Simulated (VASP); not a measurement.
# O (C2/m) in VASP: single point with LDA

Aim: the single point of O with LDA.

Everything below comes from runs of VASP 6.6.1. Logs are shortened: lines on timing, memory, paths and dates and some standing lists are left out, and cuts for length are marked.

### 1 The cell of the first run

The structure is monoclinic, space group C2/m (No. 12). Conventional cell: a = 5.703 Å, b = 3.325 Å, c = 4.363 Å, α = 90.00°, β = 123.29°, γ = 90.00°. O (site symmetry m) has 1 O at 1.22 Å within 1.6 Å.

### 2 Single point, LDA

Input file INCAR:

```
SYSTEM = O
PREC     = Accurate       ! precision mode
ENCUT    = 1340           ! plane-wave cutoff, eV
EDIFF    = 1E-6           ! SCF threshold, eV
ISMEAR   = -1             ! smearing method
SIGMA    = 0.05           ! smearing width, eV
LREAL    = .FALSE.        ! projectors in reciprocal space
LASPH    = .TRUE.         ! aspherical terms in the spheres
NELM     = 120            ! most SCF steps
ALGO     = Normal         ! electronic algorithm
ISIF     = 2              ! what is computed and relaxed
LWAVE    = .FALSE.        ! write WAVECAR
LCHARG   = .FALSE.        ! write CHGCAR
NBANDS   = 13             ! bands
GGA_COMPAT= .FALSE.
```

Input file KPOINTS:

```
Automatic mesh
0
G
  10 10 7
  0 0 0
```

Input file POSCAR:

```
O
1.0
    2.8514028533     -1.6624159400      0.0000000000
    2.8514028533      1.6624159400      0.0000000000
   -2.3944914034      0.0000000000      3.6470501824
O
2
Direct
    0.9745461700      0.9745461700      0.8444259800
    0.0254538300      0.0254538300      0.1555740200
```

Potentials or basis: VASP PAW LDA potentials, release 64 (O_h).

On the command line:

```bash
$ cat potpaw_LDA.64/O_h/POTCAR > POTCAR
$ mpirun -np 1 vasp_std > vasp.out
```

OUTCAR:

```text
SYSTEM = O
   PREC = Accurate
   ENCUT = 1340
   EDIFF = 1E-6
   ISMEAR = -1
   LREAL = .FALSE.
   LASPH = .TRUE.
   NELM = 120
   ISIF = 2

 ion  position               nearest neighbor table
   1  0.975  0.975  0.844-   2 1.22
   2  0.025  0.025  0.156-   1 1.22

  LATTYP: Found a base centered monoclinic cell.
 ALAT       =     5.7028057066
 B/A-ratio  =     0.5830168607
 C/A-ratio  =     0.7650377976
 COS(beta)  =    -0.5488350190

  Lattice vectors:

 A1 = (   2.8514028533,  -1.6624159400,   0.0000000000)
 A2 = (   2.8514028533,   1.6624159400,   0.0000000000)
 A3 = (  -2.3944914034,   0.0000000000,   3.6470501824)

Analysis of symmetry for initial positions (statically):
=====================================================================
 Subroutine PRICEL returns:
 Original cell was already a primitive cell.

 Routine SETGRP: Setting up the symmetry group for a
 base centered monoclinic supercell.

 Subroutine GETGRP returns: Found  4 space group operations
 (whereof  4 operations were pure point group operations)
 out of a pool of  4 trial point group operations.

The static configuration has the point symmetry C_2h.

Analysis of symmetry for dynamics (positions and initial velocities):
=====================================================================
 Subroutine PRICEL returns:
 Original cell was already a primitive cell.

 Routine SETGRP: Setting up the symmetry group for a
 base centered monoclinic supercell.

 Subroutine GETGRP returns: Found  4 space group operations
 (whereof  4 operations were pure point group operations)
 out of a pool of  4 trial point group operations.

The dynamic configuration has the point symmetry C_2h.

 Subroutine INISYM returns: Found  4 space group operations
 (whereof  4 operations are pure point group operations),
 and found     1 'primitive' translations

----------------------------------------------------------------------------------------

                                     Primitive cell

  volume of cell :      34.5756

  direct lattice vectors                    reciprocal lattice vectors
     2.851402853 -1.662415940  0.000000000     0.175352283 -0.300767087  0.115128532
     2.851402853  1.662415940  0.000000000     0.175352283  0.300767087  0.115128532
    -2.394491403  0.000000000  3.647050182     0.000000000  0.000000000  0.274194198

  length of vectors
     3.300624939  3.300624939  4.362861918     0.366693118  0.366693118  0.274194198

  position of ions in fractional coordinates (direct lattice)
     0.974546170  0.974546170  0.844425980
     0.025453830  0.025453830  0.155574020

  ion indices of the primitive-cell ions
   primitive index   ion index
                 1           1
                 2           2

----------------------------------------------------------------------------------------

 KPOINTS: Automatic mesh

Automatic generation of k-mesh.
 Grid dimensions read from file:
 generate k-points for:   10   10    7

 Generating k-lattice:

  Cartesian coordinates                     Fractional coordinates (reciprocal lattice)
     0.017535228 -0.030076709  0.011512853     0.100000000  0.000000000  0.000000000
     0.017535228  0.030076709  0.011512853     0.000000000  0.100000000  0.000000000
     0.000000000  0.000000000  0.039170600     0.000000000  0.000000000  0.142857143

  Length of vectors
     0.036669312  0.036669312  0.039170600

  Shift w.r.t. Gamma in fractional coordinates (k-lattice)
     0.000000000  0.000000000  0.000000000

 Subroutine IBZKPT returns following result:
 ===========================================

 Found    196 irreducible k-points:

 Following reciprocal coordinates:
            Coordinates               Weight
  0.000000  0.000000  0.000000      1.000000
  0.100000 -0.000000  0.000000      4.000000
  0.200000 -0.000000  0.000000      4.000000
  0.300000  0.000000  0.000000      4.000000
  0.400000 -0.000000  0.000000      4.000000
  0.500000  0.000000  0.000000      2.000000
[... 16 lines left out ...]
  0.300000  0.300000 -0.000000      2.000000
  0.400000  0.300000  0.000000      4.000000
 [... further k-points ...]
   k-points           NKPTS =    196   k-points in BZ     NKDIM =    196   number of bands    NBANDS=     13
   number of dos      NEDOS =    301   number of ions     NIONS =      2
   total plane-waves  NPLWV =  86400
   dimension x,y,z NGX =    40 NGY =   40 NGZ =   54
   dimension x,y,z NGXF=    80 NGYF=   80 NGZF=  108
   ions per type =               2
   NGX,Y,Z   is equivalent  to a cutoff of  20.15, 20.15, 20.58 a.u.
   NGXF,Y,Z  is equivalent  to a cutoff of  40.29, 40.29, 41.15 a.u.
 SYSTEM =  O
   PREC   = accura    normal or accurate (medium, high low for compatibility)
   ISTART =      0    job   : 0-new  1-cont  2-samecut
   ICHARG =      2    charge: 1-file 2-atom 10-const
   ISPIN  =      1    spin polarized calculation?
   LNONCOLLINEAR =      F non collinear calculations
   LSORBIT =      F    spin-orbit coupling
   LASPH  =      T    aspherical Exc in radial PAW
   ENCUT  = 1340.0 eV  98.49 Ry    9.92 a.u.   9.85  9.85 13.02*2*pi/ulx,y,z
   NELM   =    120;   NELMIN=  2; NELMDL= -5     # of ELM steps
   EDIFF  = 0.1E-05   stopping-criterion for ELM
   LREAL  =      F    real-space projection
   EDIFFG = 0.1E-04   stopping-criterion for IOM
   NSW    =      0    number of steps for IOM
   IBRION =     -1    ionic relax: 0-MD 1-quasi-New 2-CG
   NFREE  =      0    steps in history (QN), initial steepest desc. (CG)
   ISIF   =      2    stress and relaxation
   ISYM   =      2    0-nonsym 1-usesym 2-fastsym
   POTIM  = 0.5000    time-step for ionic-motion
   TEBEG  =    0.0;   TEEND  =   0.0 temperature during run
   PSTRESS=    0.0 pullay stress
   NELECT =      12.0000    total number of electrons
   NUPDOWN=      -1.0000    fix difference up-down
   EMIN   =  10.00;   EMAX   =-10.00  energy-range for DOS
   EFERMI =   0.00;   METHOD = LEGACY
   ISMEAR =    -1;   SIGMA  =   0.05  broadening in eV -4-tet -1-fermi 0-gaus
   EFERMI_NEDOS =   21; number of points for ismear=-14 and -15
   IALGO  =     38    algorithm
   IMIX   =      4    mixing-type and parameters
     AMIX     =   0.40;   BMIX     =  1.00
     AMIX_MAG =   1.60;   BMIX_MAG =  1.00
  volume/ion in A,a.u.               =      17.29       116.66
  Fermi-wavevector in a.u.,A,eV,Ry     =   1.150479  2.174089 18.008688  1.323601
  Thomas-Fermi vector in A             =   2.287142
   LORBIT       =      0    0 simple, 1 ext, 2 COOP (PROOUT), +10 PAW based schemes
   GGA     = CA    functional components
   LHFCALC =     F    Hartree Fock is set to
   AEXX    =    0.0000 exact exchange contribution
   IVDW    =     0    specifies the selected vdW correction
   LEPSILON=     F    determine dielectric tensor
   LRPA    =     F    only Hartree local field effects (RPA)
 non-spin polarized calculation
  energy-cutoff  :     1340.00
  volume of cell :       34.58
 maximum number of plane-waves:      3875
   NGX = 19   NGY = 19   NGZ = 27

 number of electron      12.0000000 magnetization

 Free energy of the ion-electron system (eV)
  ---------------------------------------------------
  ext. energy  EPLUGINS =         0.00000000
  ---------------------------------------------------
  free energy    TOTEN  =       -10.17547831 eV

  energy without entropy =      -10.12449038  energy(sigma->0) =      -10.14998434

 E-fermi :  -1.6624     XC(G=0):  -8.1058

 val. band max:       -1.6647111646   @ k =  -0.4000   0.4000   0.0000
 cond. band min:      -1.6615311321   @ k =  -0.1000  -0.3000   0.1429
 fundamental gap:      0.0031800325
 Fermi energy:        -1.6623699174

 k-point     1 :       0.0000    0.0000    0.0000
  band No.  band energies     occupation
      1     -27.8432      2.00000
      2     -15.0780      2.00000
      3      -9.5134      2.00000
      4      -7.9314      2.00000
      5      -7.8935      2.00000
      6      -1.7602      1.75249
      7      -1.4695      0.04141
      8       4.6792      0.00000
      9       8.7895      0.00000
     10      12.1313      0.00000
     11      13.3805      0.00000
     12      16.0407      0.00000
     13      17.0636      0.00000

 k-point     2 :       0.1000   -0.0000    0.0000
  band No.  band energies     occupation
      1     -27.8323      2.00000
      2     -15.0816      2.00000
      3      -9.4949      2.00000
      4      -8.0075      2.00000
      5      -7.9166      2.00000
      6      -1.7449      1.67778
      7      -1.5092      0.08932
      8       4.8922      0.00000
      9       8.7783      0.00000
     10      11.8689      0.00000
     11      13.7901      0.00000
     12      15.2031      0.00000
     13      16.7497      0.00000

 k-point     3 :       0.2000   -0.0000    0.0000
  band No.  band energies     occupation
      1     -27.8035      2.00000
      2     -15.0905      2.00000
      3      -9.4412      2.00000
      4      -8.2252      2.00000
      5      -7.9581      2.00000
      6      -1.7302      1.59026
      7      -1.5878      0.36762
      8       5.4859      0.00000
      9       8.7487      0.00000
     10      11.6015      0.00000
     11      13.1884      0.00000
     12      15.1600      0.00000
     13      15.7018      0.00000
[... 305 lines left out ...]
 k-point    23 :       0.3000    0.3000   -0.0000
  band No.  band energies     occupation
      1     -27.7516      2.00000
      2     -15.2353      2.00000
      3      -9.2882      2.00000
      4      -8.3583      2.00000
      5      -8.1636      2.00000
      6      -1.6665      1.04139
      7      -1.3491      0.00380
      8       6.6018      0.00000
      9       8.6708      0.00000
     10       9.5517      0.00000
     11      12.1911      0.00000
     12      13.9651      0.00000
     13      15.9486      0.00000

 k-point    24 :       0.4000    0.3000    0.0000
  band No.  band energies     occupation
      1     -27.7297      2.00000
      2     -15.2544      2.00000
      3      -9.1911      2.00000
      4      -8.5106      2.00000
      5      -8.2357      2.00000
      6      -1.6676      1.05225
      7      -1.3689      0.00563
      8       7.1893      0.00000
      9       8.6816      0.00000
     10       9.5821      0.00000
     11      11.2929      0.00000
     12      13.4621      0.00000
     13      15.9132      0.00000

 [... further k-points ...]

------------------------ aborting loop because EDIFF is reached ----------------------------------------

  FORCE on cell =-STRESS in cart. coord.  units (eV):
  Direction    XX          YY          ZZ          XY          YZ          ZX
  --------------------------------------------------------------------------------------
  -------------------------------------------------------------------------------------
  Total       -0.6873429     -1.2055569     -2.1392812      0.0000000      0.0000000      0.6398546
  in kB      -31.8503384    -55.8635174    -99.1307649      0.0000000      0.0000000     29.6498079
  external PRESSURE =     -62.2815402 kB  Pullay stress =       0.0000000 kB

 VOLUME and BASIS-vectors are now :
 -----------------------------------------------------------------------------
  energy-cutoff  :     1340.00
  volume of cell :       34.58
      direct lattice vectors                 reciprocal lattice vectors
     2.851402853 -1.662415940  0.000000000     0.175352283 -0.300767087  0.115128532
     2.851402853  1.662415940  0.000000000     0.175352283  0.300767087  0.115128532
    -2.394491403  0.000000000  3.647050182     0.000000000  0.000000000  0.274194198

 POSITION                                       TOTAL-FORCE (eV/Angst)
 -----------------------------------------------------------------------------------
      3.53568      0.00000      3.07966        -0.566069      0.000000      1.005516
     -0.22736      0.00000      0.56739         0.566069      0.000000     -1.005516
 -----------------------------------------------------------------------------------
    total drift:                                0.000000     -0.000000      0.000000

  FREE ENERGIE OF THE ION-ELECTRON SYSTEM (eV)
  ---------------------------------------------------
  free  energy   TOTEN  =       -10.1754783143 eV

  energy  without entropy=      -10.1244903752  energy(sigma->0) =      -10.14998434
```

It took 3.6 min on 1 thread of AMD EPYC 7R13 (Zen 3), shared host; peak memory 0.37 GiB.

Results:

```yaml
Free_energy: -10.1755 eV
Pressure: -6.2 GPa
Largest_force: 1.154 eV/Å
Band_gap_on_the_k_mesh: zero (bands 6 and 7 overlap by 0.28 eV)
```

Forces in eV/Å, atoms in the order of the input:
```
O   -0.566  0.000  1.006
O    0.566  0.000 -1.006
```

Levels at points of the mesh, in eV from the Fermi level:
```
           k point  band 2  band 3  band 4  band 5  band 6  band 7  band 8  band 9  band 10  band 11
(0.00, 0.00, 0.00)  -13.42   -7.85   -6.27   -6.23   -0.10    0.19    6.34   10.45    13.79    15.04
(0.50, 0.00, 0.00)  -13.45   -7.42   -7.33   -6.40   -0.29    0.13    9.50   10.61    10.85    14.47
(0.50, 0.50, 0.00)  -13.65   -7.33   -7.10   -6.62   -0.02    0.38    9.70   10.21    11.09    12.02
```

Caveat: spin is off for a triplet molecule; the stress differs along the axes, from -10 to -3 GPa; forces of over 1 eV/Å act on the atoms, so gaps and moduli don't describe the material at rest.
